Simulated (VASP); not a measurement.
# Al7BN8 (Cm) in VASP: single point with r2SCAN

Aim: the single point of Al7BN8 with r2SCAN.

All numbers are computed with VASP 6.6.1; they aren't measurements. Logs are shortened: lines on timing, memory, paths and dates and some standing lists are left out, and cuts for length are marked.

**1. The cell of the first run**

It takes space group Cm (No. 8, monoclinic). The conventional cell has a = 9.767 Å, b = 6.089 Å, c = 7.182 Å, α = 90.00°, β = 132.71°, γ = 90.00°. Within 2.2 Å of B (site symmetry m) lie 4 N at 1.63 to 1.71 Å. Within 2.5 Å of Al (site symmetry 1) lie 4 N at 1.85 to 1.93 Å. Al (site symmetry m) has 4 N at 1.84 to 1.92 Å within 2.4 Å. Within 2.4 Å of Al (site symmetry 1) lie 4 N at 1.84 to 1.92 Å. Within 2.4 Å of Al (site symmetry m) lie 4 N at 1.84 to 1.90 Å. Within 2.5 Å of Al (site symmetry m) lie 4 N at 1.85 to 1.89 Å. N (site symmetry m) has 1 B at 1.63 Å and 3 Al at 1.89 to 1.91 Å within 2.2 Å. N (site symmetry m) has 4 Al at 1.84 Å within 2.4 Å.

**2. Single point, r2SCAN**

File POSCAR:

```
Al7BN8
1.0
    3.0447159274     -0.0056257323      4.8834747335
    3.0447159274      0.0056257323     -4.8834747335
   -3.0447159274      5.2777882522     -0.0060667233
B Al N
1 7 8
Direct
    0.1721165784      0.1618038372      0.3339204156
    0.1616160822      0.1601349769      0.8325657632
    0.6686507819      0.6682120151      0.3368627970
    0.6724307863      0.6709496810      0.8325657632
    0.0823432955      0.5846854573      0.1711797948
    0.5864943375      0.0888364993      0.1711797948
    0.0865627142      0.5732220255      0.6597847397
    0.5749166814      0.0890026470      0.6639193284
    0.3371562976      0.9934284085      0.3305847061
    0.8560245684      0.4786873709      0.3347119393
    0.3562095542      0.9695439310      0.8341514993
    0.8646075683      0.4779419451      0.8341514993
    0.2654286317      0.3751241874      0.1820009199
    0.2694701355      0.3670985483      0.6365686837
    0.8068767325      0.9165722882      0.1820009199
    0.7670952544      0.8967561814      0.6638514357
```

File INCAR.step1:

```
PREC = Accurate
ENCUT = 660
ISMEAR = 0
SIGMA = 0.1
LREAL = False
LASPH = True
NELM = 120
NBANDS = 46
GGA = PE
ALGO = Normal
EDIFF = 1E-5
LWAVE = True
LCHARG = False
GGA_COMPAT = False
```

File INCAR.step2:

```
PREC = Accurate
ENCUT = 660
EDIFF = 1E-6
ISMEAR = 0
SIGMA = 0.1
LREAL = False
LASPH = True
NELM = 120
ALGO = Normal
ISIF = 2
LWAVE = False
LCHARG = False
METAGGA = R2SCAN
LMIXTAU = True
NBANDS = 46
ISTART = 1
GGA_COMPAT = False
```

File KPOINTS:

```
regular mesh
0
Gamma
  4 4 4
```

Potentials or basis: VASP PAW PBE potentials, release 64 (B, Al, N).

Launch:

```sh
> cat potpaw_PBE.64/B/POTCAR potpaw_PBE.64/Al/POTCAR potpaw_PBE.64/N/POTCAR > POTCAR
> cp INCAR.step1 INCAR
> mpirun -np 1 vasp_std > vasp.out
> cp INCAR.step2 INCAR
> mpirun -np 1 vasp_std > vasp.out
```

OUTCAR:

```text
PREC = Accurate
   ENCUT = 660
   EDIFF = 1E-6
   ISMEAR = 0
   LREAL = False
   LASPH = True
   NELM = 120
   ISIF = 2
   METAGGA = R2SCAN
   ISTART = 1

 ion  position               nearest neighbor table
   1  0.172  0.162  0.334-   9 1.63  14 1.68  15 1.71  13 1.71
   2  0.162  0.160  0.833-  16 1.85  11 1.88  13 1.93  14 1.93   8 2.97   4 2.98   7 2.99   6 3.01
                             3 3.01   5 3.04   7 3.05   8 3.06   3 3.08   4 3.11
   3  0.669  0.668  0.337-  16 1.84  10 1.84  13 1.92  15 1.92   6 2.99   5 2.99   4 3.01   2 3.01
                             5 3.02   6 3.02   7 3.03   8 3.05   2 3.08   4 3.08
   4  0.672  0.671  0.833-  16 1.85  12 1.88  15 1.93  14 1.93   8 2.97   2 2.98   7 2.99   5 3.01
                             3 3.01   6 3.04   7 3.05   8 3.06   3 3.08   2 3.11
   5  0.082  0.585  0.171-  10 1.84  12 1.86   9 1.91  13 1.92   7 2.99   3 2.99   4 3.01   6 3.02
                             8 3.02   3 3.02   2 3.04   6 3.07   8 3.07   7 3.11
   6  0.586  0.089  0.171-  10 1.84  11 1.86   9 1.91  15 1.92   7 2.99   3 2.99   2 3.01   5 3.02
                             8 3.02   3 3.02   4 3.04   5 3.07   8 3.07   7 3.11
   7  0.087  0.573  0.660-  10 1.84  11 1.86  12 1.86  14 1.90   4 2.99   2 2.99   6 2.99   5 2.99
                             3 3.03   8 3.05   8 3.05   2 3.05   4 3.05   5 3.11   6 3.11
   8  0.575  0.089  0.664-  11 1.85  12 1.85  16 1.88   9 1.89   2 2.97   4 2.97   5 3.02   6 3.02
                             7 3.05   7 3.05   3 3.05   4 3.06   2 3.06   6 3.07   5 3.07
   9  0.337  0.993  0.331-   1 1.63   8 1.89   6 1.91   5 1.91
  10  0.856  0.479  0.335-   6 1.84   5 1.84   7 1.84   3 1.84
  11  0.356  0.970  0.834-   8 1.85   6 1.86   7 1.86   2 1.88
  12  0.865  0.478  0.834-   8 1.85   5 1.86   7 1.86   4 1.88
  13  0.265  0.375  0.182-   1 1.71   3 1.92   5 1.92   2 1.93
  14  0.269  0.367  0.637-   1 1.68   7 1.90   4 1.93   2 1.93
  15  0.807  0.917  0.182-   1 1.71   3 1.92   6 1.92   4 1.93
  16  0.767  0.897  0.664-   3 1.84   2 1.85   4 1.85   8 1.88

  LATTYP: Found a base centered monoclinic cell.
 ALAT       =     9.7669559478
 B/A-ratio  =     0.6234728494
 C/A-ratio  =     0.7353628302
 COS(beta)  =    -0.6782452519

  Lattice vectors:

 A1 = (   3.0447159274,   0.0056257323,  -4.8834747335)
 A2 = (  -3.0447159274,   0.0056257323,  -4.8834747335)
 A3 = (   0.0000000000,   5.2721625199,   4.8774080102)

Analysis of symmetry for initial positions (statically):
=====================================================================
 Subroutine PRICEL returns:
 Original cell was already a primitive cell.

 Routine SETGRP: Setting up the symmetry group for a
 base centered monoclinic supercell.

 Subroutine GETGRP returns: Found  2 space group operations
 (whereof  2 operations were pure point group operations)
 out of a pool of  4 trial point group operations.

The static configuration has the point symmetry C_1h.

Analysis of symmetry for dynamics (positions and initial velocities):
=====================================================================
 Subroutine PRICEL returns:
 Original cell was already a primitive cell.

 Routine SETGRP: Setting up the symmetry group for a
 base centered monoclinic supercell.

 Subroutine GETGRP returns: Found  2 space group operations
 (whereof  2 operations were pure point group operations)
 out of a pool of  4 trial point group operations.

The dynamic configuration has the point symmetry C_1h.

 Subroutine INISYM returns: Found  2 space group operations
 (whereof  2 operations are pure point group operations),
 and found     1 'primitive' translations

----------------------------------------------------------------------------------------

                                     Primitive cell

  volume of cell :     156.9485

  direct lattice vectors                    reciprocal lattice vectors
     3.044715927 -0.005625732  4.883474733     0.164218933  0.094854471  0.102495386
     3.044715927  0.005625732 -4.883474733     0.164218933  0.094619088 -0.102277113
    -3.044715927  5.277788252 -0.006066723     0.000000000  0.189473559  0.000218272

  length of vectors
     5.754880729  5.754880729  6.093060046     0.215570250  0.215363037  0.189473685

  position of ions in fractional coordinates (direct lattice)
     0.172116578  0.161803837  0.333920416
     0.161616082  0.160134977  0.832565763
     0.668650782  0.668212015  0.336862797
     0.672430786  0.670949681  0.832565763
     0.082343296  0.584685457  0.171179795
     0.586494337  0.088836499  0.171179795
[... 8 lines left out ...]
     0.806876733  0.916572288  0.182000920
     0.767095254  0.896756181  0.663851436

  ion indices of the primitive-cell ions
   primitive index   ion index
                 1           1
                 2           2
                 3           3
                 4           4
                 5           5
                 6           6
[... 8 lines left out ...]
                15          15
                16          16

----------------------------------------------------------------------------------------

 KPOINTS: regular mesh

Automatic generation of k-mesh.
 Grid dimensions read from file:
 generate k-points for:    4    4    4

 Generating k-lattice:

  Cartesian coordinates                     Fractional coordinates (reciprocal lattice)
     0.041054733  0.023713618  0.025623846     0.250000000 -0.000000000  0.000000000
     0.041054733  0.023654772 -0.025569278    -0.000000000  0.250000000  0.000000000
     0.000000000  0.047368390  0.000054568    -0.000000000  0.000000000  0.250000000

  Length of vectors
     0.053892562  0.053840759  0.047368421

  Shift w.r.t. Gamma in fractional coordinates (k-lattice)
     0.000000000  0.000000000  0.000000000

 Subroutine IBZKPT returns following result:
 ===========================================

 Found     24 irreducible k-points:

 Following reciprocal coordinates:
            Coordinates               Weight
  0.000000  0.000000  0.000000      1.000000
  0.250000  0.000000  0.000000      4.000000
  0.500000  0.000000  0.000000      2.000000
  0.000000  0.250000  0.000000      4.000000
  0.250000  0.250000  0.000000      4.000000
  0.500000  0.250000  0.000000      4.000000
[... 16 lines left out ...]
 -0.250000  0.250000  0.500000      2.000000
  0.500000  0.500000  0.500000      1.000000
   k-points           NKPTS =     24   k-points in BZ     NKDIM =     24   number of bands    NBANDS=     46
   number of dos      NEDOS =    301   number of ions     NIONS =     16
   total plane-waves  NPLWV = 124416
   dimension x,y,z NGX =    48 NGY =   48 NGZ =   54
   dimension x,y,z NGXF=    96 NGYF=   96 NGZF=  108
   ions per type =               1   7   8
   NGX,Y,Z   is equivalent  to a cutoff of  13.87, 13.87, 14.73 a.u.
   NGXF,Y,Z  is equivalent  to a cutoff of  27.73, 27.73, 29.47 a.u.
 SYSTEM =  unknown system
   PREC   = accura    normal or accurate (medium, high low for compatibility)
   ISTART =      1    job   : 0-new  1-cont  2-samecut
   ICHARG =      0    charge: 1-file 2-atom 10-const
   ISPIN  =      1    spin polarized calculation?
   LNONCOLLINEAR =      F non collinear calculations
   LSORBIT =      F    spin-orbit coupling
   LASPH  =      T    aspherical Exc in radial PAW
   ENCUT  =  660.0 eV  48.51 Ry    6.96 a.u.  12.05 12.05 12.76*2*pi/ulx,y,z
   NELM   =    120;   NELMIN=  2; NELMDL=  0     # of ELM steps
   EDIFF  = 0.1E-05   stopping-criterion for ELM
   LREAL  =      F    real-space projection
   EDIFFG = 0.1E-04   stopping-criterion for IOM
   NSW    =      0    number of steps for IOM
   IBRION =     -1    ionic relax: 0-MD 1-quasi-New 2-CG
   NFREE  =      0    steps in history (QN), initial steepest desc. (CG)
   ISIF   =      2    stress and relaxation
   ISYM   =      2    0-nonsym 1-usesym 2-fastsym
   POTIM  = 0.5000    time-step for ionic-motion
   TEBEG  =    0.0;   TEEND  =   0.0 temperature during run
   PSTRESS=    0.0 pullay stress
   NELECT =      64.0000    total number of electrons
   NUPDOWN=      -1.0000    fix difference up-down
   EMIN   =  10.00;   EMAX   =-10.00  energy-range for DOS
   EFERMI =   0.00;   METHOD = LEGACY
   ISMEAR =     0;   SIGMA  =   0.10  broadening in eV -4-tet -1-fermi 0-gaus
   EFERMI_NEDOS =   21; number of points for ismear=-14 and -15
   IALGO  =     38    algorithm
   IMIX   =      4    mixing-type and parameters
     AMIX     =   0.40;   BMIX     =  1.00
     AMIX_MAG =   1.60;   BMIX_MAG =  1.00
  volume/ion in A,a.u.               =       9.81        66.20
  Fermi-wavevector in a.u.,A,eV,Ry     =   1.213992  2.294112 20.051944  1.473776
  Thomas-Fermi vector in A             =   2.349426
   LORBIT       =      0    0 simple, 1 ext, 2 COOP (PROOUT), +10 PAW based schemes
   METAGGA = R2SCAN    functional components
   LHFCALC =     F    Hartree Fock is set to
   AEXX    =    0.0000 exact exchange contribution
   IVDW    =     0    specifies the selected vdW correction
   LEPSILON=     F    determine dielectric tensor
   LRPA    =     F    only Hartree local field effects (RPA)
 non-spin polarized calculation
 Gauss-broadening in eV      SIGMA  =   0.10
  energy-cutoff  :      660.00
  volume of cell :      156.95
 maximum number of plane-waves:      6074
   NGX = 25   NGY = 25   NGZ = 25

 number of electron      64.0000000 magnetization

 Free energy of the ion-electron system (eV)
  ---------------------------------------------------
  ext. energy  EPLUGINS =         0.00000000
  ---------------------------------------------------
  free energy    TOTEN  =      -151.73387091 eV

  energy without entropy =     -151.73387091  energy(sigma->0) =     -151.73387091

 E-fermi :   6.5500     XC(G=0): -11.6242

 val. band max:        6.0916056794   @ k =   0.0000   0.0000   0.0000
 cond. band min:      10.4521397292   @ k =   0.0000   0.0000   0.0000
 fundamental gap:      4.3605340498
 Fermi energy:         6.5499754165

 k-point     1 :       0.0000    0.0000    0.0000
  band No.  band energies     occupation
      1     -10.4485      2.00000
      2      -8.3497      2.00000
      3      -8.0814      2.00000
      4      -7.9627      2.00000
      5      -7.8208      2.00000
      6      -7.7794      2.00000
[... 1117 lines left out ...]
     43      16.2043      0.00000
     44      16.3576      0.00000
 [bands above 44 left out]

------------------------ aborting loop because EDIFF is reached ----------------------------------------

  FORCE on cell =-STRESS in cart. coord.  units (eV):
  Direction    XX          YY          ZZ          XY          YZ          ZX
  --------------------------------------------------------------------------------------
  -------------------------------------------------------------------------------------
  Total       -0.1493094     -0.2238034     -0.2827059      0.0000000      0.0005274     -0.0000000
  in kB       -1.5241951     -2.2846526     -2.8859473      0.0000000      0.0053842     -0.0000000
  external PRESSURE =      -2.2315983 kB  Pullay stress =       0.0000000 kB

 VOLUME and BASIS-vectors are now :
 -----------------------------------------------------------------------------
  energy-cutoff  :      660.00
  volume of cell :      156.95
      direct lattice vectors                 reciprocal lattice vectors
     3.044715927 -0.005625732  4.883474733     0.164218933  0.094854471  0.102495386
     3.044715927  0.005625732 -4.883474733     0.164218933  0.094619088 -0.102277113
    -3.044715927  5.277788252 -0.006066723     0.000000000  0.189473559  0.000218272

 POSITION                                       TOTAL-FORCE (eV/Angst)
 -----------------------------------------------------------------------------------
      0.00000      1.76230      0.04834        -0.000000      0.000624     -0.011406
     -1.55529      4.39410      0.00218         0.015074     -0.007445      0.011093
      3.04472      1.77789      0.00010        -0.000000      0.012743      0.005082
      1.55529      4.39410      0.00218        -0.015074     -0.007445      0.011093
      1.50972      0.90628     -2.45421         0.028125     -0.015760     -0.013269
      1.53500      0.90065      2.42926        -0.028125     -0.015760     -0.013269
[... 8 lines left out ...]
      4.69327      0.96118     -0.53680        -0.034273     -0.017604     -0.025728
      3.04472      3.50440     -0.63722         0.000000     -0.016259     -0.006390
 -----------------------------------------------------------------------------------
    total drift:                                0.000473      0.000634      0.008836

  FREE ENERGIE OF THE ION-ELECTRON SYSTEM (eV)
  ---------------------------------------------------
  free  energy   TOTEN  =      -151.7338709134 eV

  energy  without entropy=     -151.7338709134  energy(sigma->0) =     -151.73387091
```

Wall time 18 min (1 thread of Oxide Virtual Turin-like, shared host); peak memory 0.44 GiB.

What came out:

```
Free energy            : -151.7339 eV
Pressure               : -0.2 GPa
Largest force          : 0.071 eV/Å
Band gap on the k mesh : 4.36 eV
```

Forces on the atoms (eV/Å):
```
B    0.000  0.001 -0.011
Al   0.015 -0.007  0.011
Al   0.000  0.013  0.005
Al  -0.015 -0.007  0.011
Al   0.028 -0.016 -0.013
Al  -0.028 -0.016 -0.013
Al   0.000  0.024 -0.002
Al   0.000 -0.014 -0.013
N    0.000  0.024  0.066
N    0.000  0.007 -0.004
N   -0.003  0.002  0.021
N    0.003  0.002  0.021
N    0.034 -0.018 -0.026
N    0.000  0.038 -0.020
N   -0.034 -0.018 -0.026
N    0.000 -0.016 -0.006
```

Stress tensor (GPa, compression positive):
```
-0.15  0.00  0.00
 0.00 -0.23  0.00
 0.00  0.00 -0.29
```

Levels at points of the mesh, in eV from the valence-band top:
```csv
k point,band 30,band 31,band 32,band 33,band 34,band 35
"(0.00, 0.00, 0.00)",-0.14,-0.12,0.00,4.36,5.49,5.90
"(0.50, 0.00, 0.00)",-0.66,-0.59,-0.52,5.56,6.52,6.92
"(0.00, 0.50, 0.00)",-0.71,-0.50,-0.45,5.78,6.56,6.91
"(0.50, 0.50, 0.00)",-0.54,-0.46,-0.41,4.82,5.92,6.26
"(0.00, 0.00, 0.50)",-0.42,-0.40,-0.32,5.51,6.95,7.24
"(0.50, 0.50, 0.50)",-1.14,-0.96,-0.80,5.40,6.49,6.50
```

Caveat: the PAW data sets were made with another functional, which shifts forces and pressure a little.
